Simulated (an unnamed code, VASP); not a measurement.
**Ir in VASP and in the unnamed code**

INCAR

```
ALGO = Normal
EDIFF = 1E-6
ENCUT = 560
GGA_COMPAT = False
ISIF = 2
ISMEAR = 0
LASPH = True
LCHARG = True
LELF = True
LREAL = False
LVHAR = True
LWAVE = False
NBANDS = 14
NELM = 120
PREC = Accurate
SIGMA = 0.15
```

File KPOINTS:

```
k-points
0
Gamma
  20 20 20
```

Contents of POSCAR:

```
Ir
1.0
   -0.2095945338      1.7482089524      1.7482089524
    1.6958103189     -0.1571959003      1.6958103189
    1.9054048527      1.9054048527     -0.3667904341
Ir
1
Direct
    0.0000000000      0.0000000000      0.0000000000
```

Input for the unnamed code:

```yaml
crystal:
  lattice:
    - [-0.2095945338, 1.7482089524, 1.7482089524]
    - [1.6958103189, -0.1571959003, 1.6958103189]
    - [1.9054048527, 1.9054048527, -0.3667904341]
  atoms:
    - { symbol: Ir, position: [0.0, 0.0, 0.0] }
basis:
  ecutwfc: 420
kpoints:
  mp_grid: { grid: [20, 20, 20] }
hamiltonian:
  xc: lda
scf:
  occupations: { method: gaussian, width: 0.15 }
output:
  forces: true
  stress: true
  eigenvalues: true
```

Change from the starting cell: engineering shear strain xz -0.2200, engineering shear strain yz -0.1650.

Alike in both runs: task single point; functional LDA; k mesh 20 × 20 × 20; occupations gaussian, width 0.15 eV; no spin polarisation.

|  | VASP | unnamed code |
| --- | --- | --- |
| version | VASP 6.6.1 | unnamed code |
| potentials or method | VASP PAW LDA potentials, release 64 (Ir_sv_GW) | scalar-relativistic, plane waves, PAW |
| plane-wave cutoff (eV) | 560 | 420 |
| valence electrons in the cell | 17 | 17 |

The unnamed code gave:

- gap on the k mesh at the Fermi level (eV): none
- pressure (GPa): 40.4
- traceless stress, the component that is largest in VASP (GPa): 55.00

What did VASP give for the same quantities?

gap on the k mesh at the Fermi level (eV): none; pressure (GPa): 40.2; traceless stress, the component that is largest in VASP (GPa): 55.38.

LDA's correlation is that of Perdew and Zunger in VASP and of Perdew and Wang (1992) in the unnamed code. A gap of «none» marks a metal or a gap that the smearing closes. Both programs put the cell under a high pressure, so it lies far from rest at this level.

Neither program's run includes spin-orbit coupling.

Time and hardware:

- unnamed code: 30 s of wall time on 1 thread of an AMD EPYC 7R43 (Zen 3), started by `dft run input.yaml --threads 1 --pin off --max-ram 2048MiB --backend cpu --events-out ev --progress --plain --runs-dir out`.

Each time is that of a single run on a shared host, so it is rough. A time includes anything else that the run computed. The unnamed code was a development build. These times show the scale of the cost.
